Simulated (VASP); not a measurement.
Write the native input for VASP 6.6.1 that does the following.

```
Task                   : single point
Functional             : LDA
Potentials or basis    : VASP PAW LDA potentials, release 64 (Cu, Te)
Cutoff                 : 520 eV
k mesh                 : 6 × 5 × 3
Occupations            : fermi-dirac, width 0.08 eV
Spin                   : no spin polarisation
Dipole correction      : no
Further INCAR settings : ALGO = Normal; EDIFF = 1e-07; NBANDS = 25
```

The structure of CuTe lies in POSCAR:

```
CuTe
1.0
    3.1550000000      0.0000000000      0.0000000000
    0.0000000000      4.0920000000      0.0000000000
    0.0000000000      0.0000000000      6.9560000000
Cu Te
2 2
Direct
    0.0017305864      0.4999907136      0.4520635423
    0.5082415214      0.0047927664      0.5437246981
    0.0086519810     -0.0097468231      0.2266256469
    0.4863816165      0.5073646139      0.7754718229
```

The input as run:

INCAR

```
ALGO = Normal
EDIFF = 1E-7
ENCUT = 520
ISIF = 2
ISMEAR = -1
LASPH = True
LCHARG = False
LREAL = False
LWAVE = False
NBANDS = 25
NELM = 100
PREC = Accurate
SIGMA = 0.08
```

KPOINTS

```
k-points
0
Gamma
  6 5 3
```

Potentials or basis: VASP PAW LDA potentials, release 64 (Cu, Te).

The run is started by

```console
$ cat potpaw_LDA.64/Cu/POTCAR potpaw_LDA.64/Te/POTCAR > POTCAR
$ mpirun -np 1 vasp_std > vasp.out
```

It gave:

```
Pressure               : -3.9 GPa
Largest force          : 0.517 eV/Å
Band gap on the k mesh : zero (bands 17 and 18 overlap by 4.10 eV)
```

Caveat: the cell stands under tension; spin-orbit coupling is left out, which moves the levels of the heavy elements.

It took 2.9 min on 1 thread of AMD EPYC 7R13 Processor (Zen 3) (shared host), peak memory 0.19 GiB.
